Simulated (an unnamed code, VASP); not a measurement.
## KCl in VASP and in the unnamed code

POSCAR

```
KCl
1.0
    0.0000000000      3.2507830000      3.1561000000
    3.1561000000      0.0000000000      3.1561000000
    3.1561000000      3.2507830000      0.0000000000
K Cl
1 1
Direct
    0.0000000000      0.0000000000      0.0000000000
    0.5000000000      0.5000000000      0.5000000000
```

INCAR.step1

```
ALGO = Normal ; EDIFF = 1E-4
ENCUT = 520 ; GGA = PE
ISMEAR = 0 ; LASPH = True
LCHARG = False ; LREAL = False
LWAVE = True ; NBANDS = 15
NELM = 60 ; PREC = Accurate
SIGMA = 0.05
```

INCAR.step2

```
ALGO = Normal ; EDIFF = 1E-6
ENCUT = 520 ; ISIF = 2
ISMEAR = 0 ; ISTART = 1
LASPH = True ; LCHARG = False
LMIXTAU = True ; LREAL = False
LWAVE = False ; METAGGA = R2SCAN
NBANDS = 15 ; NELM = 60
PREC = Accurate ; SIGMA = 0.05
```

Contents of KPOINTS:

```
k-points
0
Gamma
  6 6 6
```

Input for the unnamed code:

```yaml
crystal:
  lattice:
    - [0.0, 3.250783, 3.1561]
    - [3.1561, 0.0, 3.1561]
    - [3.1561, 3.250783, 0.0]
  atoms:
    - { symbol: K, position: [0.0, 0.0, 0.0] }
    - { symbol: Cl, position: [0.5, 0.5, 0.5] }
basis:
  ecutwfc: 500
kpoints:
  mp_grid: { grid: [6, 6, 6] }
hamiltonian:
  xc: r2scan
scf:
  occupations: { method: gaussian, width: 0.05 }
output:
  forces: true
  stress: true
  eigenvalues: true
```

Change from the starting cell: strain +0.0300 x Voigt [0, 1, 0, 0, 0, 0], atoms carried along.

Alike in both runs: task single point; functional r2SCAN; k mesh 6 × 6 × 6; occupations gaussian, width 0.05 eV; no spin polarisation.

|  | VASP | unnamed code |
| --- | --- | --- |
| version | VASP 6.6.1 | unnamed code |
| potentials or method | VASP PAW PBE potentials, release 64 (K_sv, Cl) | scalar-relativistic, plane waves, PAW |
| plane-wave cutoff (eV) | 520 | 500 |
| valence electrons in the cell | 16 | 16 |

VASP gave:

```
gap on the k mesh at the Fermi level (eV)                     : 5.69
least direct gap on the mesh (eV)                             : 5.69
pressure (GPa)                                                : -0.7
traceless stress, the component that is largest in VASP (GPa) : -0.61
```

What did the unnamed code give for the same quantities?

gap on the k mesh at the Fermi level (eV): 5.68; least direct gap on the mesh (eV): 5.68; pressure (GPa): -0.6; traceless stress, the component that is largest in VASP (GPa): -0.60.

VASP's potentials were made for PBE, not for r2SCAN. The functional is the same, so the differences come from potentials, cutoffs and numerics.

Run times:

- unnamed code: 8 s of wall time on 1 thread of an Arm Neoverse N1, started by `dft run input.yaml --threads 1 --pin off --max-ram 2560MiB --backend cpu --events-out ev --progress --plain --runs-dir out`.

Each time is that of a single run on a shared host, so it is rough. A time includes anything else that the run computed. The unnamed code was a development build.
